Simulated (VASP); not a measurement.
Runs of VASP 6.6.1 on GaAs. The structure is that of space group Pmmm (No. 47), or close to it. The cells are those of the table. 

```tsv
cell	gap on the mesh (eV)	pressure (GPa)
a = 2.699, b = 5.449, c = 3.053 Å, 2 atoms	none	-4.1
a = 2.699, b = 5.449, c = 3.156 Å, 2 atoms	none	-4.6
a = 2.699, b = 5.449, c = 2.436 Å, 2 atoms	none	12.6
a = 2.699, b = 5.449, c = 2.333 Å, 2 atoms	none	(a)
```

Alike in all rows: task single point; level PBE; potentials or basis VASP PAW PBE potentials, release 64 (Ga_d, As); no spin polarisation; k mesh 22 × 12 × 22; cutoff (eV) 520; smearing gaussian 0.15 eV.

Q: Fill in the values left out.

A: (a) 20.6.

A k mesh can miss the band edges, and the runs leave out spin-orbit coupling on As, Ga.

A gap of «none» marks levels without a gap at the run's occupations.

Run times: 4 timed runs behind this (PBE single point; inputs of 2 atoms) needed 3 to 6.3 min of wall time each, on one MPI rank of AMD EPYC 9R45 (Zen 5) or Intel Xeon 6975P-C (Granite Rapids). The hosts were shared with other jobs, which can slow a run.
